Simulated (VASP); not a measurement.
Input of a VASP 6.6.1 run:

INCAR

```
SYSTEM = Tl
PREC = Accurate ; ENCUT = 520
EDIFF = 1E-6 ; ISMEAR = -1
SIGMA = 0.05 ; LREAL = .False.
LASPH = .True. ; NELM = 60
ALGO = Fast ; ISIF = 2
LWAVE = .False. ; LCHARG = .False.
GGA = PE ; NBANDS = 26
```

Contents of KPOINTS:

```
regular mesh
0
Gamma
  9 9 9
  0 0 0
```

The input POSCAR:

```
Tl
1.0
    1.8044894257      1.0418224557      8.3488557588
   -1.8044894257      1.0418224557      8.3488557588
    0.0000000000     -2.0836449114      8.3488557588
Tl
3
Direct
    0.7790593400      0.7790593400      0.7790593400
    0.2209406600      0.2209406600      0.2209406600
    0.0000000000      0.0000000000      0.0000000000
```

Potentials or basis: VASP PAW PBE potentials, release 64 (Tl_d).

The run is started by

```bash
$ cat potpaw_PBE.64/Tl_d/POTCAR > POTCAR
$ mpirun -np 1 vasp_std > vasp.out
```

**Question.** Predict the largest force.

**Answer.** 0.008 eV/Å.

**Question.** What does it give for the band gap on the k mesh?

**Answer.** Zero (an odd number of electrons rules out a gap without spin polarisation).

Stress tensor (GPa, compression positive):
```
-0.07  0.00  0.00
 0.00 -0.07  0.00
 0.00  0.00  0.20
```

Caveat: spin-orbit coupling is left out, which moves the levels of the heavy elements.

The PBE single point behind this (3 atoms in its input) took 22 min of wall time on one MPI rank of virtual AMD Turin. The host was shared with other jobs, which can slow a run.
